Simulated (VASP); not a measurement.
Input of a VASP 6.6.1 run:

POSCAR

```
Dy
1.0
    0.0000000000      2.5364213597      2.5364213597
    2.5364213597      0.0000000000      2.5364213597
    2.5364213597      2.5364213597      0.0000000000
Dy
1
Direct
    0.0000000000      0.0000000000      0.0000000000
```

Contents of INCAR.step1:

```
SYSTEM = Dy
ALGO = Normal
EDIFF = 1E-6
ENCUT = 520
GGA = PE
ISIF = 2
ISMEAR = -1
ISPIN = 2
LASPH = .TRUE.
LCHARG = .TRUE.
LMAXMIX = 6
LREAL = .FALSE.
LWAVE = .FALSE.
MAGMOM = 5
NBANDS = 20
NELM = 150
PREC = Accurate
SIGMA = 0.03
```

The input KPOINTS.step1:

```
k-points
0
G
  12 12 12
  0 0 0
```

File INCAR.step2:

```
SYSTEM = Dy
ALGO = Normal
EDIFF = 1E-6
ENCUT = 520
GGA = PE
ICHARG = 11
ISIF = 2
ISMEAR = -5
ISPIN = 2
LASPH = .TRUE.
LCHARG = .FALSE.
LMAXMIX = 6
LORBIT = 10
LREAL = .FALSE.
LWAVE = .FALSE.
MAGMOM = 5
NEDOS = 2001
NELM = 150
PREC = Accurate
SIGMA = 0.03
```

KPOINTS.step2

```
k-points
0
G
  18 18 18
  0 0 0
```

Potentials or basis: VASP PAW PBE potentials, release 64 (Dy).

The run is started by

```bash
$ cat potpaw_PBE.64/Dy/POTCAR > POTCAR
$ cp INCAR.step1 INCAR
$ cp KPOINTS.step1 KPOINTS
$ mpirun -np 1 vasp_std > vasp.out
$ cp INCAR.step2 INCAR
$ cp KPOINTS.step2 KPOINTS
$ mpirun -np 1 vasp_std > vasp.out
```

Estimate the net moment.

4.67 μB per cell.

Predict the site moments.

Dy +4.61 μB.

Caveat: the magnetic or orbital state may not be the lowest. The state reached can hang on the start; a lower one may exist.

The VASP run behind this took 5 min (wall time) on one MPI rank of Intel Xeon Platinum 8259CL (Skylake/Cascade Lake). The host was shared, so the time is rough.
